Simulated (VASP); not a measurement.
# V3I (Pm-3m) in VASP: a series of runs, part 2 of 3

VASP 6.6.1.

### 4 Single point, PBE

File INCAR:

```
ALGO = Normal
EDIFF = 1E-7
ENCUT = 520
GGA = PE
ISIF = 2
ISMEAR = 0
LASPH = T
LCHARG = F
LREAL = F
LWAVE = F
NBANDS = 31
NELM = 100
PREC = Accurate
SIGMA = 0.1
```

File KPOINTS:

```
k-points
0
Gamma
  12 12 12
```

File POSCAR:

```
V3I
1.0
    3.9444780078      0.0000000000      0.0000000000
    0.0000000000      3.9444780078      0.0000000000
    0.0000000000      0.0000000000      3.9444780078
V I
3 1
Direct
    0.0000000000      0.5000000000      0.5000000000
    0.5000000000      0.0000000000      0.5000000000
    0.5000000000      0.5000000000      0.0000000000
    0.0000000000      0.0000000000      0.0000000000
```

Potentials or basis: VASP PAW PBE potentials, release 64 (V_sv, I).

The run is started by

```console
cat potpaw_PBE.64/V_sv/POTCAR potpaw_PBE.64/I/POTCAR > POTCAR
mpirun -np 1 vasp_std > vasp.out
```

OUTCAR:

```text
EDIFF = 1E-7
   ENCUT = 520
   GGA = PE
   ISIF = 2
   ISMEAR = 0
   LASPH = T
   LREAL = F
   NELM = 100
   PREC = Accurate

 ion  position               nearest neighbor table
   1  0.000  0.500  0.500-   2 2.79   3 2.79   4 2.79   3 2.79   4 2.79   2 2.79   4 2.79   4 2.79
                             2 2.79   3 2.79   3 2.79   2 2.79
   2  0.500  0.000  0.500-   1 2.79   3 2.79   4 2.79   3 2.79   4 2.79   1 2.79   3 2.79   3 2.79
                             1 2.79   4 2.79   4 2.79   1 2.79
   3  0.500  0.500  0.000-   1 2.79   2 2.79   4 2.79   1 2.79   2 2.79   2 2.79   4 2.79   2 2.79
                             1 2.79   4 2.79   1 2.79   4 2.79
   4  0.000  0.000  0.000-   1 2.79   2 2.79   3 2.79   1 2.79   2 2.79   1 2.79   3 2.79   1 2.79
                             2 2.79   3 2.79   2 2.79   3 2.79

  LATTYP: Found a simple cubic cell.
 ALAT       =     3.9444780078

  Lattice vectors:

 A1 = (   3.9444780078,   0.0000000000,   0.0000000000)
 A2 = (   0.0000000000,   3.9444780078,   0.0000000000)
 A3 = (   0.0000000000,   0.0000000000,   3.9444780078)

Analysis of symmetry for initial positions (statically):
=====================================================================
 Subroutine PRICEL returns:
 Original cell was already a primitive cell.

 Routine SETGRP: Setting up the symmetry group for a
 simple cubic supercell.

 Subroutine GETGRP returns: Found 48 space group operations
 (whereof 48 operations were pure point group operations)
 out of a pool of 48 trial point group operations.

The static configuration has the point symmetry O_h .

Analysis of symmetry for dynamics (positions and initial velocities):
=====================================================================
 Subroutine PRICEL returns:
 Original cell was already a primitive cell.

 Routine SETGRP: Setting up the symmetry group for a
 simple cubic supercell.

 Subroutine GETGRP returns: Found 48 space group operations
 (whereof 48 operations were pure point group operations)
 out of a pool of 48 trial point group operations.

The dynamic configuration has the point symmetry O_h .

 Subroutine INISYM returns: Found 48 space group operations
 (whereof 48 operations are pure point group operations),
 and found     1 'primitive' translations

----------------------------------------------------------------------------------------

                                     Primitive cell

  volume of cell :      61.3718

  direct lattice vectors                    reciprocal lattice vectors
     3.944478008  0.000000000  0.000000000     0.253518970  0.000000000  0.000000000
     0.000000000  3.944478008  0.000000000     0.000000000  0.253518970  0.000000000
     0.000000000  0.000000000  3.944478008     0.000000000  0.000000000  0.253518970

  length of vectors
     3.944478008  3.944478008  3.944478008     0.253518970  0.253518970  0.253518970

  position of ions in fractional coordinates (direct lattice)
     0.000000000  0.500000000  0.500000000
     0.500000000  0.000000000  0.500000000
     0.500000000  0.500000000  0.000000000
     0.000000000  0.000000000  0.000000000

[... 27 lines left out ...]

 Subroutine IBZKPT returns following result:
 ===========================================

 Found     84 irreducible k-points:

 Following reciprocal coordinates:
            Coordinates               Weight
  0.000000  0.000000  0.000000      1.000000
  0.083333  0.000000  0.000000      6.000000
  0.166667  0.000000  0.000000      6.000000
  0.250000  0.000000  0.000000      6.000000
  0.333333  0.000000  0.000000      6.000000
  0.416667  0.000000  0.000000      6.000000
[... 16 lines left out ...]
  0.333333  0.333333  0.000000     12.000000
  0.416667  0.333333  0.000000     24.000000
 [... further k-points ...]
   k-points           NKPTS =     84   k-points in BZ     NKDIM =     84   number of bands    NBANDS=     31
   number of dos      NEDOS =    301   number of ions     NIONS =      4
   total plane-waves  NPLWV =  27000
   dimension x,y,z NGX =    30 NGY =   30 NGZ =   30
   dimension x,y,z NGXF=    60 NGYF=   60 NGZF=   60
   ions per type =               3   1
   NGX,Y,Z   is equivalent  to a cutoff of  12.64, 12.64, 12.64 a.u.
   NGXF,Y,Z  is equivalent  to a cutoff of  25.29, 25.29, 25.29 a.u.
 SYSTEM =  unknown system
   PREC   = accura    normal or accurate (medium, high low for compatibility)
   ISTART =      0    job   : 0-new  1-cont  2-samecut
   ICHARG =      2    charge: 1-file 2-atom 10-const
   ISPIN  =      1    spin polarized calculation?
   LNONCOLLINEAR =      F non collinear calculations
   LSORBIT =      F    spin-orbit coupling
   LASPH  =      T    aspherical Exc in radial PAW
   ENCUT  =  520.0 eV  38.22 Ry    6.18 a.u.   7.33  7.33  7.33*2*pi/ulx,y,z
   NELM   =    100;   NELMIN=  2; NELMDL= -5     # of ELM steps
   EDIFF  = 0.1E-06   stopping-criterion for ELM
   LREAL  =      F    real-space projection
   EDIFFG = 0.1E-05   stopping-criterion for IOM
   NSW    =      0    number of steps for IOM
   IBRION =     -1    ionic relax: 0-MD 1-quasi-New 2-CG
   NFREE  =      0    steps in history (QN), initial steepest desc. (CG)
   ISIF   =      2    stress and relaxation
   ISYM   =      2    0-nonsym 1-usesym 2-fastsym
   POTIM  = 0.5000    time-step for ionic-motion
   TEBEG  =    0.0;   TEEND  =   0.0 temperature during run
   PSTRESS=    0.0 pullay stress
   NELECT =      46.0000    total number of electrons
   NUPDOWN=      -1.0000    fix difference up-down
   EMIN   =  10.00;   EMAX   =-10.00  energy-range for DOS
   EFERMI =   0.00;   METHOD = LEGACY
   ISMEAR =     0;   SIGMA  =   0.10  broadening in eV -4-tet -1-fermi 0-gaus
   EFERMI_NEDOS =   21; number of points for ismear=-14 and -15
   IALGO  =     38    algorithm
   IMIX   =      4    mixing-type and parameters
     AMIX     =   0.40;   BMIX     =  1.00
     AMIX_MAG =   1.60;   BMIX_MAG =  1.00
  volume/ion in A,a.u.               =      15.34       103.54
  Fermi-wavevector in a.u.,A,eV,Ry     =   1.487092  2.810197 30.088512  2.211443
  Thomas-Fermi vector in A             =   2.600296
   LORBIT       =      0    0 simple, 1 ext, 2 COOP (PROOUT), +10 PAW based schemes
   GGA     = PE    functional components
   LHFCALC =     F    Hartree Fock is set to
   AEXX    =    0.0000 exact exchange contribution
   IVDW    =     0    specifies the selected vdW correction
   LEPSILON=     F    determine dielectric tensor
   LRPA    =     F    only Hartree local field effects (RPA)
 non-spin polarized calculation
 Gauss-broadening in eV      SIGMA  =   0.10
  energy-cutoff  :      520.00
  volume of cell :       61.37
 maximum number of plane-waves:      1675
 NGX is ok and might be reduce to    30
   NGX = 15   NGY = 15   NGZ = 15

 number of electron      46.0000043 magnetization

 Free energy of the ion-electron system (eV)
  ---------------------------------------------------
  ext. energy  EPLUGINS =         0.00000000
  ---------------------------------------------------
  free energy    TOTEN  =       -25.82050053 eV

  energy without entropy =      -25.79418428  energy(sigma->0) =      -25.80734240

 E-fermi :  12.0389     XC(G=0): -12.4488

 val. band max:       12.0312500879   @ k =   0.1667   0.1667   0.0833
 cond. band min:      12.0390595234   @ k =   0.1667   0.0000   0.0000
 fundamental gap:      0.0078094355
 Fermi energy:        12.0388907721

 k-point     1 :       0.0000    0.0000    0.0000
  band No.  band energies     occupation
      1     -52.3682      2.00000
      2     -52.2553      2.00000
      3     -52.2553      2.00000
      4     -26.3997      2.00000
      5     -26.3997      2.00000
      6     -26.3997      2.00000
[... 805 lines left out ...]
     30      13.9817      0.00000
     31      14.3143      0.00000

 [... further k-points ...]

------------------------ aborting loop because EDIFF is reached ----------------------------------------

  FORCE on cell =-STRESS in cart. coord.  units (eV):
  Direction    XX          YY          ZZ          XY          YZ          ZX
  --------------------------------------------------------------------------------------
  -------------------------------------------------------------------------------------
  Total       -0.0013249     -0.0013249     -0.0013249     -0.0000000      0.0000000      0.0000000
  in kB       -0.0345890     -0.0345890     -0.0345890     -0.0000000      0.0000000      0.0000000
  external PRESSURE =      -0.0345890 kB  Pullay stress =       0.0000000 kB

 VOLUME and BASIS-vectors are now :
 -----------------------------------------------------------------------------
  energy-cutoff  :      520.00
  volume of cell :       61.37
      direct lattice vectors                 reciprocal lattice vectors
     3.944478008  0.000000000  0.000000000     0.253518970  0.000000000  0.000000000
     0.000000000  3.944478008  0.000000000     0.000000000  0.253518970  0.000000000
     0.000000000  0.000000000  3.944478008     0.000000000  0.000000000  0.253518970

 POSITION                                       TOTAL-FORCE (eV/Angst)
 -----------------------------------------------------------------------------------
      0.00000      1.97224      1.97224         0.000000      0.000000      0.000000
      1.97224      0.00000      1.97224         0.000000      0.000000      0.000000
      1.97224      1.97224      0.00000         0.000000      0.000000      0.000000
      0.00000      0.00000      0.00000         0.000000      0.000000      0.000000
 -----------------------------------------------------------------------------------
    total drift:                                0.000000      0.000000     -0.000000

  FREE ENERGIE OF THE ION-ELECTRON SYSTEM (eV)
  ---------------------------------------------------
  free  energy   TOTEN  =       -25.8205005252 eV

  energy  without entropy=      -25.7941842786  energy(sigma->0) =      -25.80734240
```

Run time: 94 s. Hardware: 1 thread of AMD EPYC 9R45 (Zen 5), shared host; peak memory 0.23 GiB.

What came out:

```yaml
Free_energy: -25.8205 eV
Pressure: 0.0 GPa
Band_gap_on_the_k_mesh: zero (bands 23 and 24 overlap by 0.46 eV)
```

Caveat: spin-orbit coupling is left out, which moves the levels of the heavy elements; the run has no spin polarisation.

### 5 Relaxation of cell and atoms, PBE, collinear spin

This run uses another cell than the first one, of 19.84 Å³/atom.

File INCAR:

```
SYSTEM = V3I
ALGO = Normal
EDIFF = 1E-6
EDIFFG = -0.04
ENCUT = 600
GGA = PE
IBRION = 2
ISIF = 3
ISMEAR = 0
ISPIN = 2
LASPH = .True.
LCHARG = .False.
LMAXMIX = 4
LORBIT = 11
LREAL = .False.
LWAVE = .False.
MAGMOM = 0.12 0.12 0.12 0
NELM = 150
NSW = 90
PREC = Accurate
SIGMA = 0.1
```

File KPOINTS:

```
k-points
0
Gamma
  4 4 4
  0 0 0
```

File POSCAR:

```
V3I
1.0
    4.2973687295      0.0000000000      0.0000000000
    0.0000000000      4.2973687295      0.0000000000
    0.0000000000      0.0000000000      4.2973687295
V I
3 1
Direct
    0.0000000000      0.5000000000      0.5000000000
    0.5000000000      0.0000000000      0.5000000000
    0.5000000000      0.5000000000      0.0000000000
    0.0000000000      0.0000000000      0.0000000000
```

The run is started by

```console
cat potpaw_PBE.64/V_sv/POTCAR potpaw_PBE.64/I/POTCAR > POTCAR
mpirun -np 1 vasp_std > vasp.out
```

It took 2 min on 1 thread of AMD EPYC 9R45 (Zen 5), shared host; peak memory 0.23 GiB.

It converged, with:

```
Free energy                                           : -25.8455 eV
Relaxed volume                                        : 15.28 Å³/atom
Relaxed cell                                          : a = 3.939 Å, b = 3.939 Å, c = 3.939 Å, α = 90.00°, β = 90.00°, γ = 90.00°
Space group after relaxing (to 0.1 Å)                 : Pm-3m (No. 221)
Energy gained by relaxing                             : 357.8 meV/atom
Ionic steps                                           : 4
Pressure after relaxing                               : 0.2 GPa
Band gap on the k mesh                                : zero (filled and empty bands overlap)
Net moment                                            : 0.00 μB per cell
Valence electrons inside the program's atomic spheres : V 11.60; I 4.38
```

The path:
```csv
step,energy change (eV),largest force (eV/Å),pressure (GPa),volume (Å³)
1,0.0000,0.0000,-19.38,79.36
2,-1.0513,0.0000,21.42,54.87
3,-1.4309,0.0000,-0.56,61.45
4,-1.4312,0.0000,0.20,61.12
```

Final structure:
```xyz
4
Lattice="3.9390 0.0000 0.0000 0.0000 3.9390 0.0000 0.0000 0.0000 3.9390" Properties=species:S:1:pos:R:3 pbc="T T T"
V     0.0000    1.9695    1.9695
V     1.9695    0.0000    1.9695
V     1.9695    1.9695    0.0000
I     0.0000    0.0000    0.0000
```

Levels at points of the mesh, in eV from the Fermi level:
Spin up:
```
           k point  band 21  band 22  band 23  band 24  band 25  band 26
(0.00, 0.00, 0.00)    -2.63    -2.63     0.13     0.13     0.13     0.24
(0.50, 0.00, 0.00)    -0.96    -0.92    -0.85     0.05     0.22     0.22
(0.50, 0.50, 0.00)    -0.86    -0.86    -0.33     0.09     0.14     0.23
(0.50, 0.50, 0.50)    -0.72    -0.72    -0.19     0.19     0.19     0.19
```
Spin down:
```csv
k point,band 20,band 21,band 22,band 23,band 24,band 25,band 26,band 27
"(0.00, 0.00, 0.00)",-2.63,-2.63,-2.63,0.13,0.13,0.13,0.24,1.57
"(0.50, 0.00, 0.00)",-0.96,-0.96,-0.92,-0.85,0.05,0.22,0.22,0.50
"(0.50, 0.50, 0.00)",-1.64,-0.86,-0.86,-0.33,0.09,0.14,0.23,0.23
"(0.50, 0.50, 0.50)",-0.72,-0.72,-0.72,-0.19,0.19,0.19,0.19,0.23
```

Caveat: the k points lie up to 0.40 Å⁻¹ apart in the final cell; the volume moved by over 15 % at a fixed basis, so the end points are rough; spin-orbit coupling is left out, which moves the levels of the heavy elements.

[end of part 2 of 3]

The gap in the log of VASP goes by the Fermi energy; the results here count the filled bands.